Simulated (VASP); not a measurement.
# TiSeS (P3m1) in VASP: single point with LDA

Aim: the single point of TiSeS with LDA.

Program: VASP 6.6.1. These are calculated values, not measurements. Logs are shortened: lines on timing, memory, paths and dates and some standing lists are left out, and cuts for length are marked.

### 1 The cell of the first run

Symmetry: P3m1, No. 156, trigonal system. Conventional cell: a = 3.488 Å, b = 3.488 Å, c = 6.182 Å, α = 90.00°, β = 90.00°, γ = 120.00°. Ti (site symmetry 3m) has 3 S at 2.41 Å and 3 Se at 2.57 Å within 3.2 Å. Se (site symmetry 3m) has 3 Ti at 2.57 Å within 3.4 Å. S (site symmetry 3m) has 3 Ti at 2.41 Å within 3.2 Å.

### 2 Single point, LDA

INCAR

```
SYSTEM = TiSeS
ALGO     = Normal         ! electronic algorithm
EDIFF    = 1E-6           ! SCF threshold, eV
ENCUT    = 500            ! plane-wave cutoff, eV
GGA      = CA             ! functional
GGA_COMPAT= .FALSE.      
ISIF     = 2              ! what is computed and relaxed
ISMEAR   = -1             ! smearing method
LASPH    = .TRUE.         ! aspherical terms in the spheres
LCHARG   = .TRUE.         ! write CHGCAR
LELF     = .TRUE.         ! ELF
LREAL    = .FALSE.        ! projectors in reciprocal space
LVHAR    = .TRUE.       
LWAVE    = .FALSE.        ! write WAVECAR
NBANDS   = 19             ! bands
NELM     = 120            ! most SCF steps
PREC     = Accurate       ! precision mode
SIGMA    = 0.05           ! smearing width, eV
```

KPOINTS

```
k-points
0
G
  6 6 2
  0 0 0
```

POSCAR

```
TiSeS
1.0
    3.4882700000      0.0000000000      0.0000000000
   -1.7441300000      3.0209300000      0.0000000000
    0.0000000000      0.0000000000      6.1818900000
Ti Se S
1 1 1
Direct
    0.3333333333      0.6666666667      0.9859800000
    0.6666666667      0.3333333333      0.2432100000
    0.0000000000      0.0000000000      0.7708100000
```

Potentials or basis: VASP PAW LDA potentials, release 64 (Ti_sv, Se, S).

Started as:

```bash
> cat potpaw_LDA.64/Ti_sv/POTCAR potpaw_LDA.64/Se/POTCAR potpaw_LDA.64/S/POTCAR > POTCAR
> mpirun -np 1 vasp_std > vasp.out
```

OUTCAR:

```text
SYSTEM = TiSeS
   EDIFF = 1E-6
   ENCUT = 500
   GGA = CA
   ISIF = 2
   ISMEAR = -1
   LASPH = .TRUE.
   LREAL = .FALSE.
   NELM = 120
   PREC = Accurate

 ion  position               nearest neighbor table
   1  0.333  0.667  0.986-   3 2.41   3 2.41   3 2.41   2 2.57   2 2.57   2 2.57
   2  0.667  0.333  0.243-   1 2.57   1 2.57   1 2.57
   3  0.000  0.000  0.771-   1 2.41   1 2.41   1 2.41

  LATTYP: Found a hexagonal cell.
 ALAT       =     3.4882700000
 C/A-ratio  =     1.7721936662

  Lattice vectors:

 A1 = (   3.4882700000,   0.0000000000,   0.0000000000)
 A2 = (  -1.7441300000,   3.0209300000,   0.0000000000)
 A3 = (   0.0000000000,   0.0000000000,   6.1818900000)

Analysis of symmetry for initial positions (statically):
=====================================================================
 Subroutine PRICEL returns:
 Original cell was already a primitive cell.

 Routine SETGRP: Setting up the symmetry group for a
 hexagonal supercell.

 Subroutine GETGRP returns: Found  6 space group operations
 (whereof  6 operations were pure point group operations)
 out of a pool of 24 trial point group operations.

The static configuration has the point symmetry C_3v.

Analysis of symmetry for dynamics (positions and initial velocities):
=====================================================================
 Subroutine PRICEL returns:
 Original cell was already a primitive cell.

 Routine SETGRP: Setting up the symmetry group for a
 hexagonal supercell.

 Subroutine GETGRP returns: Found  6 space group operations
 (whereof  6 operations were pure point group operations)
 out of a pool of 24 trial point group operations.

The dynamic configuration has the point symmetry C_3v.

 Subroutine INISYM returns: Found  6 space group operations
 (whereof  6 operations are pure point group operations),
 and found     1 'primitive' translations

----------------------------------------------------------------------------------------

                                     Primitive cell

  volume of cell :      65.1436

  direct lattice vectors                    reciprocal lattice vectors
     3.488270000  0.000000000  0.000000000     0.286675057  0.165511471  0.000000000
    -1.744130000  3.020930000  0.000000000     0.000000000  0.331023890  0.000000000
     0.000000000  0.000000000  6.181890000     0.000000000  0.000000000  0.161762827

  length of vectors
     3.488270000  3.488267123  6.181890000     0.331023617  0.331023890  0.161762827

  position of ions in fractional coordinates (direct lattice)
     0.333333333  0.666666667  0.985980000
     0.666666667  0.333333333  0.243210000
     0.000000000  0.000000000  0.770810000

  ion indices of the primitive-cell ions
   primitive index   ion index
                 1           1
                 2           2
                 3           3

----------------------------------------------------------------------------------------

 KPOINTS: k-points

Automatic generation of k-mesh.
 Grid dimensions read from file:
 generate k-points for:    6    6    2

 Generating k-lattice:

  Cartesian coordinates                     Fractional coordinates (reciprocal lattice)
     0.047779176  0.027585245  0.000000000     0.166666667 -0.000000000  0.000000000
     0.000000000  0.055170648  0.000000000     0.000000000  0.166666667  0.000000000
     0.000000000  0.000000000  0.080881413     0.000000000  0.000000000  0.500000000

  Length of vectors
     0.055170603  0.055170648  0.080881413

  Shift w.r.t. Gamma in fractional coordinates (k-lattice)
     0.000000000  0.000000000  0.000000000

 Subroutine IBZKPT returns following result:
 ===========================================

 Found     14 irreducible k-points:

 Following reciprocal coordinates:
            Coordinates               Weight
  0.000000  0.000000  0.000000      1.000000
  0.166667 -0.000000  0.000000      6.000000
  0.333333 -0.000000  0.000000      6.000000
  0.500000 -0.000000  0.000000      3.000000
  0.166667  0.166667  0.000000      6.000000
  0.333333  0.166667  0.000000     12.000000
  0.333333  0.333333  0.000000      2.000000
  0.000000  0.000000  0.500000      1.000000
  0.166667 -0.000000  0.500000      6.000000
  0.333333 -0.000000  0.500000      6.000000
  0.500000 -0.000000  0.500000      3.000000
  0.166667  0.166667  0.500000      6.000000
  0.333333  0.166667  0.500000     12.000000
  0.333333  0.333333  0.500000      2.000000
   k-points           NKPTS =     14   k-points in BZ     NKDIM =     14   number of bands    NBANDS=     19
   number of dos      NEDOS =    301   number of ions     NIONS =      3
   total plane-waves  NPLWV =  37632
   dimension x,y,z NGX =    28 NGY =   28 NGZ =   48
   dimension x,y,z NGXF=    56 NGYF=   56 NGZF=   96
   ions per type =               1   1   1
   NGX,Y,Z   is equivalent  to a cutoff of  13.34, 13.34, 12.91 a.u.
   NGXF,Y,Z  is equivalent  to a cutoff of  26.69, 26.69, 25.82 a.u.
 SYSTEM =  TiSeS
   PREC   = accura    normal or accurate (medium, high low for compatibility)
   ISTART =      0    job   : 0-new  1-cont  2-samecut
   ICHARG =      2    charge: 1-file 2-atom 10-const
   ISPIN  =      1    spin polarized calculation?
   LNONCOLLINEAR =      F non collinear calculations
   LSORBIT =      F    spin-orbit coupling
   LASPH  =      T    aspherical Exc in radial PAW
   ENCUT  =  500.0 eV  36.75 Ry    6.06 a.u.   6.36  6.36 11.27*2*pi/ulx,y,z
   NELM   =    120;   NELMIN=  2; NELMDL= -5     # of ELM steps
   EDIFF  = 0.1E-05   stopping-criterion for ELM
   LREAL  =      F    real-space projection
   EDIFFG = 0.1E-04   stopping-criterion for IOM
   NSW    =      0    number of steps for IOM
   IBRION =     -1    ionic relax: 0-MD 1-quasi-New 2-CG
   NFREE  =      0    steps in history (QN), initial steepest desc. (CG)
   ISIF   =      2    stress and relaxation
   ISYM   =      2    0-nonsym 1-usesym 2-fastsym
   POTIM  = 0.5000    time-step for ionic-motion
   TEBEG  =    0.0;   TEEND  =   0.0 temperature during run
   PSTRESS=    0.0 pullay stress
   NELECT =      24.0000    total number of electrons
   NUPDOWN=      -1.0000    fix difference up-down
   EMIN   =  10.00;   EMAX   =-10.00  energy-range for DOS
   EFERMI =   0.00;   METHOD = LEGACY
   ISMEAR =    -1;   SIGMA  =   0.05  broadening in eV -4-tet -1-fermi 0-gaus
   EFERMI_NEDOS =   21; number of points for ismear=-14 and -15
   IALGO  =     38    algorithm
   IMIX   =      4    mixing-type and parameters
     AMIX     =   0.40;   BMIX     =  1.00
     AMIX_MAG =   1.60;   BMIX_MAG =  1.00
  volume/ion in A,a.u.               =      21.71       146.54
  Fermi-wavevector in a.u.,A,eV,Ry     =   1.173603  2.217788 18.739905  1.377344
  Thomas-Fermi vector in A             =   2.310013
   LORBIT       =      0    0 simple, 1 ext, 2 COOP (PROOUT), +10 PAW based schemes
   GGA     = CA    functional components
   LHFCALC =     F    Hartree Fock is set to
   AEXX    =    0.0000 exact exchange contribution
   IVDW    =     0    specifies the selected vdW correction
   LEPSILON=     F    determine dielectric tensor
   LRPA    =     F    only Hartree local field effects (RPA)
 non-spin polarized calculation
  energy-cutoff  :      500.00
  volume of cell :       65.14
 maximum number of plane-waves:      1678
 NGX is ok and might be reduce to    28
   NGX = 13   NGY = 13   NGZ = 23

 number of electron      23.9999998 magnetization

 Free energy of the ion-electron system (eV)
  ---------------------------------------------------
  ext. energy  EPLUGINS =         0.00000000
  ---------------------------------------------------
  free energy    TOTEN  =       -21.05629595 eV

  energy without entropy =      -21.04866277  energy(sigma->0) =      -21.05247936

 E-fermi :   4.3839     XC(G=0):  -9.9926

 val. band max:        4.2856413154   @ k =   0.5000  -0.0000   0.5000
 cond. band min:       4.4764494578   @ k =   0.3333  -0.0000   0.5000
 fundamental gap:      0.1908081424
 Fermi energy:         4.3839042252

 k-point     1 :       0.0000    0.0000    0.0000
  band No.  band energies     occupation
      1     -52.5838      2.00000
      2     -29.1996      2.00000
      3     -29.1768      2.00000
      4     -29.1768      2.00000
      5      -9.3880      2.00000
      6      -8.0183      2.00000
[... 11 lines left out ...]
     18       9.9167      0.00000
     19      10.3216      0.00000

 k-point     2 :       0.1667   -0.0000    0.0000
  band No.  band energies     occupation
      1     -52.5814      2.00000
      2     -29.2042      2.00000
      3     -29.1939      2.00000
      4     -29.1830      2.00000
      5      -9.0894      2.00000
      6      -7.9296      2.00000
[... 11 lines left out ...]
     18      11.0208      0.00000
     19      11.6886      0.00000

 k-point     3 :       0.3333   -0.0000    0.0000
  band No.  band energies     occupation
      1     -52.5765      2.00000
      2     -29.2581      2.00000
      3     -29.1953      2.00000
      4     -29.1829      2.00000
      5      -8.3709      2.00000
      6      -7.7586      2.00000
[... 11 lines left out ...]
     18      11.0194      0.00000
     19      11.6207      0.00000

 k-point     4 :       0.5000   -0.0000    0.0000
  band No.  band energies     occupation
      1     -52.5741      2.00000
      2     -29.2849      2.00000
      3     -29.2015      2.00000
      4     -29.1774      2.00000
      5      -7.8391      2.00000
      6      -7.7574      2.00000
[... 187 lines left out ...]
     18      12.0189      0.00000
     19      12.4852      0.00000

 k-point    13 :       0.3333    0.1667    0.5000
  band No.  band energies     occupation
      1     -52.5741      2.00000
      2     -29.2708      2.00000
      3     -29.2156      2.00000
      4     -29.1775      2.00000
      5      -7.8699      2.00000
      6      -7.7335      2.00000
[... 11 lines left out ...]
     18      10.7689      0.00000
     19      11.3504      0.00000

 k-point    14 :       0.3333    0.3333    0.5000
  band No.  band energies     occupation
      1     -52.5729      2.00000
      2     -29.2534      2.00000
      3     -29.2495      2.00000
      4     -29.1748      2.00000
      5      -7.6622      2.00000
      6      -7.6553      2.00000
[... 11 lines left out ...]
     18      11.4056      0.00000
     19      11.7283      0.00000

------------------------ aborting loop because EDIFF is reached ----------------------------------------

  FORCE on cell =-STRESS in cart. coord.  units (eV):
  Direction    XX          YY          ZZ          XY          YZ          ZX
  --------------------------------------------------------------------------------------
  -------------------------------------------------------------------------------------
  Total       -2.4450820     -2.4450813     -1.2571182     -0.0000040     -0.0000000     -0.0000000
  in kB      -60.1356465    -60.1356292    -30.9182332     -0.0000995     -0.0000000     -0.0000000
  external PRESSURE =     -50.3965030 kB  Pullay stress =       0.0000000 kB

 VOLUME and BASIS-vectors are now :
 -----------------------------------------------------------------------------
  energy-cutoff  :      500.00
  volume of cell :       65.14
      direct lattice vectors                 reciprocal lattice vectors
     3.488270000  0.000000000  0.000000000     0.286675057  0.165511471  0.000000000
    -1.744130000  3.020930000  0.000000000     0.000000000  0.331023890  0.000000000
     0.000000000  0.000000000  6.181890000     0.000000000  0.000000000  0.161762827

 POSITION                                       TOTAL-FORCE (eV/Angst)
 -----------------------------------------------------------------------------------
      0.00000      2.01395      6.09522        -0.000000      0.000000     -0.230314
      1.74414      1.00698      1.50350         0.000000     -0.000000     -0.058317
      0.00000      0.00000      4.76506         0.000000      0.000000      0.288630
 -----------------------------------------------------------------------------------
    total drift:                               -0.000004     -0.000000      0.000154

  FREE ENERGIE OF THE ION-ELECTRON SYSTEM (eV)
  ---------------------------------------------------
  free  energy   TOTEN  =       -21.0562959471 eV

  energy  without entropy=      -21.0486627703  energy(sigma->0) =      -21.05247936
```

It took 34 s on 1 thread of Intel Xeon 8259CL, shared host; peak memory 0.17 GiB.

Results:

- Free energy: -21.0563 eV
- Pressure: -5.0 GPa
- Largest force: 0.289 eV/Å
- Band gap on the k mesh: zero (band 12 reaches 4.68 eV, above the bottom of band 13 at 4.29 eV)

Forces in eV/Å, atoms in the order of the input:
```
Ti   0.000  0.000 -0.230
Se   0.000  0.000 -0.058
S    0.000  0.000  0.289
```

Levels at points of the mesh, in eV from the Fermi level:
| k point | band 10 | band 11 | band 12 | band 13 | band 14 | band 15 |
| --- | --- | --- | --- | --- | --- | --- |
| (0.00, 0.00, 0.00) | -0.47 | 0.30 | 0.30 | 0.35 | 0.35 | 0.83 |
| (0.50, 0.00, 0.00) | -2.71 | -2.38 | -1.33 | 0.09 | 1.29 | 1.64 |
| (0.00, 0.00, 0.50) | -2.32 | 0.21 | 0.21 | 0.34 | 0.34 | 1.23 |
| (0.50, 0.00, 0.50) | -2.78 | -1.52 | -1.17 | -0.10 | 1.29 | 1.61 |

Caveat: the k points lie up to 0.51 Å⁻¹ apart.
